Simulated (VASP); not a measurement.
A run of VASP 6.6.1 is set up as follows.

The input INCAR:

```
ALGO = Fast ; EDIFF = 1E-6
ENCUT = 520 ; GGA = PS
ISIF = 2 ; ISMEAR = 0
LASPH = True ; LCHARG = False
LREAL = False ; LWAVE = False
NBANDS = 12 ; NELM = 100
PREC = Accurate ; SIGMA = 0.15
```

KPOINTS

```
k-points
0
Gamma
  24 24 24
```

The input POSCAR:

```
Cr
1.0
   -1.4059012500      1.4419500000      1.4419500000
    1.4059012500     -1.4419500000      1.4419500000
    1.4059012500      1.4419500000     -1.4419500000
Cr
1
Direct
    0.0000000000      0.0000000000      0.0000000000
```

Potentials or basis: VASP PAW PBE potentials, release 64 (Cr_pv).

Command:

```console
$ cat potpaw_PBE.64/Cr_pv/POTCAR > POTCAR
$ mpirun -np 1 vasp_std > vasp.out
```

(1) What does it give for the band gap on the k mesh?

(2) What does it give for the pressure?

Results:

(1) zero (band 6 reaches 13.06 eV, above the bottom of band 7 at 9.81 eV).

(2) -12.4 GPa.

Caveat: the cell differs from its parent crystal (strain -0.0250 x Voigt [1, 0, 0, 0, 0, 0]); the PAW data sets were made with another functional, which shifts forces and pressure a little; the run has no spin polarisation.

Run time: the PBEsol single point behind this needed 52 s of wall time on one MPI rank of Intel Xeon 6975P-C (Granite Rapids). The host was shared, so the time is rough.
